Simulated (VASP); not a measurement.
# Ti (P6_3/mmc) in VASP: further runs

Runs on Ti. Level: r2SCAN. Tasks: single point.

All numbers are computed with VASP 6.6.1; they aren't measurements. Logs are shortened: lines on timing, memory, paths and dates and some standing lists are left out, and cuts for length are marked.

**1. The cell of the first run**

The structure is hexagonal, space group P6_3/mmc (No. 194). The conventional cell has a = 3.178 Å, b = 3.178 Å, c = 4.038 Å, α = 90.00°, β = 90.00°, γ = 120.00°. Ti (site symmetry -6m2) has 12 Ti at 2.73 to 3.18 Å within 3.6 Å.

**2. Single point, r2SCAN**

The input, POSCAR:

```
Ti
1.0
    3.1777888630      0.0000000000      0.0000000000
   -1.5888944315      2.7520458832      0.0000000000
    0.0000000000      0.0000000000      4.0382723830
Ti
2
Direct
    0.3333333333      0.6666666667      0.2500000000
    0.6666666667      0.3333333333      0.7500000000
```

The input, INCAR.step1:

```
SYSTEM = Ti
ALGO = Normal
EDIFF = 1E-4
ENCUT = 520
GGA = PE
ISMEAR = -1
LASPH = .TRUE.
LCHARG = .FALSE.
LREAL = .FALSE.
LWAVE = .TRUE.
NBANDS = 19
NELM = 100
PREC = Accurate
SIGMA = 0.02
```

The input, INCAR.step2:

```
SYSTEM = Ti
ALGO = Normal
EDIFF = 1E-6
ENCUT = 520
ISIF = 2
ISMEAR = -1
ISTART = 1
LASPH = .TRUE.
LCHARG = .FALSE.
LMIXTAU = .TRUE.
LREAL = .FALSE.
LWAVE = .FALSE.
METAGGA = R2SCAN
NBANDS = 19
NELM = 100
PREC = Accurate
SIGMA = 0.02
```

The input, KPOINTS:

```
k-points
0
G
  24 24 12
  0 0 0
```

Potentials or basis: VASP PAW PBE potentials, release 64 (Ti_sv).

On the command line:

```sh
> cat potpaw_PBE.64/Ti_sv/POTCAR > POTCAR
> cp INCAR.step1 INCAR
> mpirun -np 1 vasp_std > vasp.out
> cp INCAR.step2 INCAR
> mpirun -np 1 vasp_std > vasp.out
```

OUTCAR:

```text
SYSTEM = Ti
   EDIFF = 1E-6
   ENCUT = 520
   ISIF = 2
   ISMEAR = -1
   ISTART = 1
   LASPH = .TRUE.
   LREAL = .FALSE.
   METAGGA = R2SCAN
   NELM = 100
   PREC = Accurate

 ion  position               nearest neighbor table
   1  0.333  0.667  0.250-   2 2.73   2 2.73   2 2.73   2 2.73   2 2.73   2 2.73
   2  0.667  0.333  0.750-   1 2.73   1 2.73   1 2.73   1 2.73   1 2.73   1 2.73

  LATTYP: Found a hexagonal cell.
 ALAT       =     3.1777888630
 C/A-ratio  =     1.2707805827

  Lattice vectors:

 A1 = (   3.1777888630,   0.0000000000,   0.0000000000)
 A2 = (  -1.5888944315,   2.7520458832,   0.0000000000)
 A3 = (   0.0000000000,   0.0000000000,   4.0382723830)

Analysis of symmetry for initial positions (statically):
=====================================================================
 Subroutine PRICEL returns:
 Original cell was already a primitive cell.

 Routine SETGRP: Setting up the symmetry group for a
 hexagonal supercell.

 Subroutine GETGRP returns: Found 24 space group operations
 (whereof 12 operations were pure point group operations)
 out of a pool of 24 trial point group operations.

The static configuration has the point symmetry D_3d.
 The point group associated with its full space group is D_6h.

Analysis of symmetry for dynamics (positions and initial velocities):
=====================================================================
 Subroutine PRICEL returns:
 Original cell was already a primitive cell.

 Routine SETGRP: Setting up the symmetry group for a
 hexagonal supercell.

 Subroutine GETGRP returns: Found 24 space group operations
 (whereof 12 operations were pure point group operations)
 out of a pool of 24 trial point group operations.

The dynamic configuration has the point symmetry D_3d.
 The point group associated with its full space group is D_6h.

 Subroutine INISYM returns: Found 24 space group operations
 (whereof 12 operations are pure point group operations),
 and found     1 'primitive' translations

----------------------------------------------------------------------------------------

                                     Primitive cell

  volume of cell :      35.3164

  direct lattice vectors                    reciprocal lattice vectors
     3.177788863  0.000000000  0.000000000     0.314684217  0.181683017  0.000000000
    -1.588894431  2.752045883  0.000000000     0.000000000  0.363366035  0.000000000
     0.000000000  0.000000000  4.038272383     0.000000000  0.000000000  0.247630646

  length of vectors
     3.177788863  3.177788863  4.038272383     0.363366035  0.363366035  0.247630646

  position of ions in fractional coordinates (direct lattice)
     0.333333333  0.666666667  0.250000000
     0.666666667  0.333333333  0.750000000

  ion indices of the primitive-cell ions
   primitive index   ion index
                 1           1
                 2           2

----------------------------------------------------------------------------------------

 KPOINTS: k-points

Automatic generation of k-mesh.
 Grid dimensions read from file:
 generate k-points for:   24   24   12

 Generating k-lattice:

  Cartesian coordinates                     Fractional coordinates (reciprocal lattice)
     0.013111842  0.007570126  0.000000000     0.041666667  0.000000000  0.000000000
     0.000000000  0.015140251  0.000000000     0.000000000  0.041666667  0.000000000
     0.000000000  0.000000000  0.020635887     0.000000000  0.000000000  0.083333333

  Length of vectors
     0.015140251  0.015140251  0.020635887

  Shift w.r.t. Gamma in fractional coordinates (k-lattice)
     0.000000000  0.000000000  0.000000000

 Subroutine IBZKPT returns following result:
 ===========================================

 Found    427 irreducible k-points:

 Following reciprocal coordinates:
            Coordinates               Weight
  0.000000  0.000000  0.000000      1.000000
  0.041667  0.000000  0.000000      6.000000
  0.083333 -0.000000  0.000000      6.000000
  0.125000  0.000000  0.000000      6.000000
  0.166667  0.000000  0.000000      6.000000
  0.208333 -0.000000  0.000000      6.000000
[... 16 lines left out ...]
  0.416667  0.041667  0.000000     12.000000
  0.458333  0.041667  0.000000     12.000000
 [... further k-points ...]
   k-points           NKPTS =    427   k-points in BZ     NKDIM =    427   number of bands    NBANDS=     19
   number of dos      NEDOS =    301   number of ions     NIONS =      2
   total plane-waves  NPLWV =  17280
   dimension x,y,z NGX =    24 NGY =   24 NGZ =   30
   dimension x,y,z NGXF=    48 NGYF=   48 NGZF=   60
   ions per type =               2
   NGX,Y,Z   is equivalent  to a cutoff of  12.56, 12.56, 12.35 a.u.
   NGXF,Y,Z  is equivalent  to a cutoff of  25.11, 25.11, 24.70 a.u.
 SYSTEM =  Ti
   PREC   = accura    normal or accurate (medium, high low for compatibility)
   ISTART =      1    job   : 0-new  1-cont  2-samecut
   ICHARG =      0    charge: 1-file 2-atom 10-const
   ISPIN  =      1    spin polarized calculation?
   LNONCOLLINEAR =      F non collinear calculations
   LSORBIT =      F    spin-orbit coupling
   LASPH  =      T    aspherical Exc in radial PAW
   ENCUT  =  520.0 eV  38.22 Ry    6.18 a.u.   5.91  5.91  7.51*2*pi/ulx,y,z
   NELM   =    100;   NELMIN=  2; NELMDL=  0     # of ELM steps
   EDIFF  = 0.1E-05   stopping-criterion for ELM
   LREAL  =      F    real-space projection
   EDIFFG = 0.1E-04   stopping-criterion for IOM
   NSW    =      0    number of steps for IOM
   IBRION =     -1    ionic relax: 0-MD 1-quasi-New 2-CG
   NFREE  =      0    steps in history (QN), initial steepest desc. (CG)
   ISIF   =      2    stress and relaxation
   ISYM   =      2    0-nonsym 1-usesym 2-fastsym
   POTIM  = 0.5000    time-step for ionic-motion
   TEBEG  =    0.0;   TEEND  =   0.0 temperature during run
   PSTRESS=    0.0 pullay stress
   NELECT =      24.0000    total number of electrons
   NUPDOWN=      -1.0000    fix difference up-down
   EMIN   =  10.00;   EMAX   =-10.00  energy-range for DOS
   EFERMI =   0.00;   METHOD = LEGACY
   ISMEAR =    -1;   SIGMA  =   0.02  broadening in eV -4-tet -1-fermi 0-gaus
   EFERMI_NEDOS =   21; number of points for ismear=-14 and -15
   IALGO  =     38    algorithm
   IMIX   =      4    mixing-type and parameters
     AMIX     =   0.40;   BMIX     =  1.00
     AMIX_MAG =   1.60;   BMIX_MAG =  1.00
  volume/ion in A,a.u.               =      17.66       119.16
  Fermi-wavevector in a.u.,A,eV,Ry     =   1.439306  2.719894 28.185854  2.071602
  Thomas-Fermi vector in A             =   2.558176
   LORBIT       =      0    0 simple, 1 ext, 2 COOP (PROOUT), +10 PAW based schemes
   METAGGA = R2SCAN    functional components
   LHFCALC =     F    Hartree Fock is set to
   AEXX    =    0.0000 exact exchange contribution
   IVDW    =     0    specifies the selected vdW correction
   LEPSILON=     F    determine dielectric tensor
   LRPA    =     F    only Hartree local field effects (RPA)
 non-spin polarized calculation
  energy-cutoff  :      520.00
  volume of cell :       35.32
 maximum number of plane-waves:       964
 NGX is ok and might be reduce to    24

 number of electron      24.0000005 magnetization

 Free energy of the ion-electron system (eV)
  ---------------------------------------------------
  ext. energy  EPLUGINS =         0.00000000
  ---------------------------------------------------
  free energy    TOTEN  =       -25.56443485 eV

  energy without entropy =      -25.56198392  energy(sigma->0) =      -25.56320939

 E-fermi :   8.1237     XC(G=0): -12.2852

 val. band max:        8.1226167303   @ k =   0.0833  -0.0000   0.1667
 cond. band min:       8.1273538259   @ k =   0.3333   0.2917   0.4167
 fundamental gap:      0.0047370956
 Fermi energy:         8.1236659008

 k-point     1 :       0.0000    0.0000    0.0000
  band No.  band energies     occupation
      1     -51.1140      2.00000
      2     -50.8563      2.00000
      3     -26.7620      2.00000
      4     -26.1662      2.00000
      5     -26.1661      2.00000
      6     -25.9092      2.00000
[... 11 lines left out ...]
     18      11.4121      0.00000
     19      11.4850      0.00000

 k-point     2 :       0.0417    0.0000    0.0000
  band No.  band energies     occupation
      1     -51.1125      2.00000
      2     -50.8568      2.00000
      3     -26.7581      2.00000
      4     -26.1697      2.00000
      5     -26.1685      2.00000
      6     -25.9137      2.00000
[... 11 lines left out ...]
     18      10.8858      0.00000
     19      11.5074      0.00000

 k-point     3 :       0.0833   -0.0000    0.0000
  band No.  band energies     occupation
      1     -51.1082      2.00000
      2     -50.8583      2.00000
      3     -26.7464      2.00000
      4     -26.1802      2.00000
      5     -26.1755      2.00000
      6     -25.9270      2.00000
[... 11 lines left out ...]
     18      10.6002      0.00000
     19      11.5703      0.00000

 k-point     4 :       0.1250    0.0000    0.0000
  band No.  band energies     occupation
      1     -51.1011      2.00000
      2     -50.8608      2.00000
      3     -26.7273      2.00000
      4     -26.1969      2.00000
      5     -26.1862      2.00000
      6     -25.9479      2.00000
[... 11 lines left out ...]
     18      10.7468      0.00000
     19      11.6629      0.00000

 k-point     5 :       0.1667    0.0000    0.0000
  band No.  band energies     occupation
      1     -51.0916      2.00000
      2     -50.8644      2.00000
      3     -26.7013      2.00000
      4     -26.2191      2.00000
      5     -26.1998      2.00000
      6     -25.9746      2.00000
[... 11 lines left out ...]
     18      10.9007      0.00000
     19      11.7727      0.00000

 k-point     6 :       0.2083   -0.0000    0.0000
  band No.  band energies     occupation
      1     -51.0800      2.00000
      2     -50.8691      2.00000
      3     -26.6692      2.00000
      4     -26.2455      2.00000
      5     -26.2151      2.00000
      6     -26.0051      2.00000
[... 11 lines left out ...]
     18      11.0494      0.00000
     19      11.8881      0.00000

 k-point     7 :       0.2500    0.0000    0.0000
  band No.  band energies     occupation
      1     -51.0668      2.00000
      2     -50.8749      2.00000
      3     -26.6320      2.00000
      4     -26.2743      2.00000
      5     -26.2310      2.00000
      6     -26.0369      2.00000
[... 11 lines left out ...]
     18      11.1890      0.00000
     19      12.0000      0.00000

 k-point     8 :       0.2917    0.0000    0.0000
  band No.  band energies     occupation
      1     -51.0526      2.00000
      2     -50.8818      2.00000
      3     -26.5910      2.00000
      4     -26.3038      2.00000
      5     -26.2464      2.00000
      6     -26.0678      2.00000
[... 256 lines left out ...]
 k-point    20 :       0.2917    0.0417    0.0000
  band No.  band energies     occupation
      1     -51.0445      2.00000
      2     -50.8860      2.00000
      3     -26.5671      2.00000
      4     -26.3188      2.00000
      5     -26.2556      2.00000
      6     -26.0817      2.00000
[... 11 lines left out ...]
     18      11.3903      0.00000
     19      12.1561      0.00000

 k-point    21 :       0.3333    0.0417    0.0000
  band No.  band energies     occupation
      1     -51.0300      2.00000
      2     -50.8941      2.00000
      3     -26.5239      2.00000
      4     -26.3456      2.00000
      5     -26.2674      2.00000
      6     -26.1076      2.00000
[... 11 lines left out ...]
     18      11.5313      0.00000
     19      12.2346      0.00000

 k-point    22 :       0.3750    0.0417    0.0000
  band No.  band energies     occupation
      1     -51.0165      2.00000
      2     -50.9023      2.00000
      3     -26.4827      2.00000
      4     -26.3678      2.00000
      5     -26.2767      2.00000
      6     -26.1285      2.00000
[... 11 lines left out ...]
     18      11.7084      0.00000
     19      12.2951      0.00000

 k-point    23 :       0.4167    0.0417    0.0000
  band No.  band energies     occupation
      1     -51.0055      2.00000
      2     -50.9095      2.00000
      3     -26.4483      2.00000
      4     -26.3837      2.00000
      5     -26.2830      2.00000
      6     -26.1432      2.00000
[... 11 lines left out ...]
     18      11.9429      0.00000
     19      12.3360      0.00000

 k-point    24 :       0.4583    0.0417    0.0000
  band No.  band energies     occupation
      1     -50.9991      2.00000
      2     -50.9141      2.00000
      3     -26.4278      2.00000
      4     -26.3920      2.00000
      5     -26.2862      2.00000
      6     -26.1508      2.00000
[... 11 lines left out ...]
     18      12.1876      0.00000
     19      12.3566      0.00000

 [... further k-points ...]

------------------------ aborting loop because EDIFF is reached ----------------------------------------

  FORCE on cell =-STRESS in cart. coord.  units (eV):
  Direction    XX          YY          ZZ          XY          YZ          ZX
  --------------------------------------------------------------------------------------
  -------------------------------------------------------------------------------------
  Total       -1.5261991     -1.5261991      2.3134591      0.0000000     -0.0000000      0.0000000
  in kB      -69.2381515    -69.2381515    104.9533003      0.0000000     -0.0000000      0.0000000
  external PRESSURE =     -11.1743342 kB  Pullay stress =       0.0000000 kB

 VOLUME and BASIS-vectors are now :
 -----------------------------------------------------------------------------
  energy-cutoff  :      520.00
  volume of cell :       35.32
      direct lattice vectors                 reciprocal lattice vectors
     3.177788863  0.000000000  0.000000000     0.314684217  0.181683017  0.000000000
    -1.588894431  2.752045883  0.000000000     0.000000000  0.363366035  0.000000000
     0.000000000  0.000000000  4.038272383     0.000000000  0.000000000  0.247630646

 POSITION                                       TOTAL-FORCE (eV/Angst)
 -----------------------------------------------------------------------------------
     -0.00000      1.83470      1.00957         0.000000      0.000000      0.000000
      1.58889      0.91735      3.02870         0.000000     -0.000000      0.000000
 -----------------------------------------------------------------------------------
    total drift:                                0.000000     -0.000000      0.000000

  FREE ENERGIE OF THE ION-ELECTRON SYSTEM (eV)
  ---------------------------------------------------
  free  energy   TOTEN  =       -25.5644348523 eV

  energy  without entropy=      -25.5619839191  energy(sigma->0) =      -25.56320939
```

Run time: 11 min. Hardware: 1 thread of AMD EPYC 9R45 (Zen 5), shared host; peak memory 0.3 GiB.

Results:

```
Free energy            : -25.5644 eV
Pressure               : -1.1 GPa
Band gap on the k mesh : zero (bands 12 and 13 overlap by 0.93 eV)
```

Stress tensor (GPa, compression positive):
```
-6.92  0.00  0.00
 0.00 -6.92  0.00
 0.00  0.00 10.50
```

Caveat: the stress differs along the axes, from -7 to 10 GPa; the PAW data sets were made with another functional, which shifts forces and pressure a little.

**3. Single point, r2SCAN**

The input, POSCAR:

```
Ti
1.0
    2.7029660044      0.0000000000      0.0000000000
   -1.3514830022      2.3408372254      0.0000000000
    0.0000000000      0.0000000000      5.5816746605
Ti
2
Direct
    0.3333333333      0.6666666667      0.2500000000
    0.6666666667      0.3333333333      0.7500000000
```

The input, INCAR.step1:

```
SYSTEM = Ti
PREC = Accurate
ENCUT = 520
ISMEAR = -1
SIGMA = 0.02
LREAL = .FALSE.
LASPH = .TRUE.
NELM = 100
NBANDS = 19
GGA = PE
ALGO = Normal
EDIFF = 1E-4
LWAVE = .TRUE.
LCHARG = .FALSE.
```

The input, INCAR.step2:

```
SYSTEM = Ti
PREC = Accurate
ENCUT = 520
EDIFF = 1E-6
ISMEAR = -1
SIGMA = 0.02
LREAL = .FALSE.
LASPH = .TRUE.
NELM = 100
ALGO = Normal
ISIF = 2
LWAVE = .FALSE.
LCHARG = .FALSE.
METAGGA = R2SCAN
LMIXTAU = .TRUE.
NBANDS = 19
ISTART = 1
```

The input, KPOINTS:

```
Automatic mesh
0
G
  24 24 12
  0 0 0
```

Potentials or basis: VASP PAW PBE potentials, release 64 (Ti_sv).

On the command line:

```sh
> cat potpaw_PBE.64/Ti_sv/POTCAR > POTCAR
> cp INCAR.step1 INCAR
> mpirun -np 1 vasp_std > vasp.out
> cp INCAR.step2 INCAR
> mpirun -np 1 vasp_std > vasp.out
```

Wall time 11 min (1 thread of AMD EPYC 9R45 (Zen 5), shared host); peak memory 0.31 GiB.

Results (log left out):

| Item | Value |
| --- | --- |
| Free energy | -25.3645 eV |
| Pressure | -1.3 GPa |
| Band gap on the k mesh | zero (bands 12 and 13 overlap by 0.23 eV) |

Stress tensor (GPa, compression positive):
```
  6.05   0.00   0.00
  0.00   6.05   0.00
  0.00   0.00 -16.01
```

Levels at points of the mesh, in eV from the Fermi level:
| k point | band 10 | band 11 | band 12 | band 13 | band 14 | band 15 |
| --- | --- | --- | --- | --- | --- | --- |
| (0.00, 0.00, 0.00) | -3.13 | -1.35 | -0.52 | 1.25 | 1.25 | 1.41 |
| (0.50, 0.00, 0.00) | -2.24 | -1.89 | -0.08 | 0.51 | 0.80 | 2.16 |
| (0.00, 0.00, 0.50) | -5.03 | -0.91 | -0.91 | 1.30 | 1.30 | 1.30 |
| (0.50, 0.00, 0.50) | -2.50 | -1.21 | -1.21 | 1.89 | 1.89 | 2.81 |

Caveat: the stress differs along the axes, from -16 to 6 GPa; the PAW data sets were made with another functional, which shifts forces and pressure a little.
